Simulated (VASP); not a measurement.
Here is a VASP 6.6.1 calculation.

File POSCAR:

```
CdH2
1.0
    0.0000000000      2.5271675575      2.5271675575
    2.5271675575      0.0000000000      2.5271675575
    2.5271675575      2.5271675575      0.0000000000
Cd H
1 2
Direct
    0.0000000000      0.0000000000      0.0000000000
    0.2500000000      0.2500000000      0.2500000000
    0.7500000000      0.7500000000      0.7500000000
```

Contents of INCAR.step1:

```
PREC = Accurate
ENCUT = 400
EDIFF = 1E-5
ISMEAR = -1
SIGMA = 0.02
LREAL = False
LASPH = True
NELM = 120
ALGO = Normal
ISIF = 2
LWAVE = True
NBANDS = 14
GGA = PE
GGA_COMPAT = False
```

Contents of INCAR.step2:

```
PREC = Accurate
ENCUT = 400
EDIFF = 1E-6
ISMEAR = -1
SIGMA = 0.02
LREAL = False
LASPH = True
NELM = 120
ALGO = Normal
ISIF = 2
LWAVE = False
LCHARG = True
GGA = PE
LHFCALC = True
AEXX = 0.4
HFSCREEN = 0.5
PRECFOCK = Normal
LELF = True
LVHAR = True
NBANDS = 14
ISTART = 1
GGA_COMPAT = False
```

File KPOINTS:

```
Automatic mesh
0
Gamma
  4 4 4
```

Potentials or basis: VASP PAW PBE potentials, release 64 (Cd, H).

Command:

```sh
$ cat potpaw_PBE.64/Cd/POTCAR potpaw_PBE.64/H/POTCAR > POTCAR
$ cp INCAR.step1 INCAR
$ mpirun -np 1 vasp_std > vasp.out
$ cp INCAR.step2 INCAR
$ mpirun -np 1 vasp_std > vasp.out
```

Problem. What does it give for the band gap on the k mesh?

Solution. Zero (bands 7 and 8 overlap by 0.49 eV).

Problem. Estimate the pressure.

Solution. 0.2 GPa.

Caveat: the k points lie up to 0.54 Å⁻¹ apart; the structure was generated, so it needn't be the stable form of CdH2; the PAW data sets were made with another functional, which shifts forces and pressure a little.

The VASP run behind this (3 atoms in its input) took 5 min of wall time on one MPI rank of Intel Xeon 8481C. The host was shared with other jobs.
